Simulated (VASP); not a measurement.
LaZrO3F:

```
La Zr O F
1.0
     4.97412    0.00000    0.00000
     0.00000    4.02758    0.00000
    -2.41573    0.00000    4.44199
La Zr O F
1 1 3 1
Direct
  0.50000 0.00000 0.50000
  0.00000 0.50000 0.00000
  0.16771 0.00000 0.83729
  0.83229 0.00000 0.16271
  0.50000 0.50000 0.00000
  0.00000 0.50000 0.50000
```

The cell was generated, and may not be a known phase.

| Item | Value |
| --- | --- |
| Program | VASP 6.6.1 |
| Task | relaxation of cell and atoms |
| Functional | PBE |
| Potentials or basis | VASP PAW PBE potentials, release 64 (La, Zr_sv, O, F) |
| Cutoff | 600 eV |
| k mesh | 4 × 4 × 4 |
| Occupations | gaussian, width 0.1 eV |
| Spin | no spin polarisation |

At the start: pressure -17.9 GPa; volume 14.83 Å³/atom.

Problem. How do energy, volume and symmetry change on relaxing?

Solution. Over 29 steps the energy falls by 1571.5 meV/atom and the volume is 13.53 Å³/atom (-8.8 %); space group P2/m (No. 10, to 0.1 Å) before and after.

Step by step:
```
step  energy change (eV)  largest force (eV/Å)  pressure (GPa)  volume (Å³)
   1              0.0000                3.2957          -17.94        88.99
   2             -5.4352                4.7726           36.09        66.67
   3             -6.2628                2.1867           11.84        71.28
   4             -7.2161                1.6602            4.44        77.48
   5             -7.2398                1.3733            3.85        78.90
   6             -7.5440                1.2753           -6.91        84.69
   7             -7.5461                1.2136           -6.17        84.21
   8             -7.9430                1.7552           -4.49        83.13
   9             -8.1586                4.0575            5.15        78.63
  10             -8.3091                3.0665            0.04        80.83
  11             -8.7002                2.1619            0.97        80.15
  12             -8.9438                0.8064            4.32        78.60
  13             -9.1666                0.4511           -0.08        80.78
  14             -9.2428                0.5945           -3.96        83.48
  15             -9.2444                0.5501           -3.48        83.10
  16             -9.3130                0.5320            1.17        81.25
  17             -9.3140                0.5270            1.88        80.99
  18             -9.3731                0.3958            0.90        80.99
  19             -9.3867                0.3867            0.33        80.97
  20             -9.4049                0.2728           -0.49        81.21
  21             -9.4126                0.1615           -1.45        81.49
  22             -9.4188                0.0815            0.92        80.55
  23             -9.4195                0.1015            0.32        80.78
  24             -9.4222                0.0858            0.31        80.84
  25             -9.4268                0.1133            0.29        81.02
  26             -9.4271                0.1453            0.33        81.08
  27             -9.4287                0.0617           -0.47        81.39
  28             -9.4287                0.0702           -0.38        81.36
  29             -9.4293                0.0215            0.02        81.18
```

Final structure:
```yaml
crystal:
  lattice:
    - [3.84736, 0.00000, 0.88724]
    - [0.00000, 3.83447, 0.00000]
    - [-1.37005, 0.00000, 5.18700]
  atoms:
    - { symbol: La, position: [0.50000, 0.00000, 0.50000] }
    - { symbol: Zr, position: [0.00000, 0.50000, 0.00000] }
    - { symbol: O, position: [0.99158, 0.00000, 0.77527] }
    - { symbol: O, position: [0.00842, 0.00000, 0.22473] }
    - { symbol: O, position: [0.50000, 0.50000, 0.00000] }
    - { symbol: F, position: [0.00000, 0.50000, 0.50000] }
```

Caveat: a cell axis changed by over 15 % at a fixed basis, so the end point is rough.

Time and hardware: the PBE cell relaxation behind this (6 atoms in its input) took 65 min on one MPI rank of virtual AMD Turin. Launch command: `mpirun -np 1 vasp_std > vasp.out`. The host was shared with other jobs.
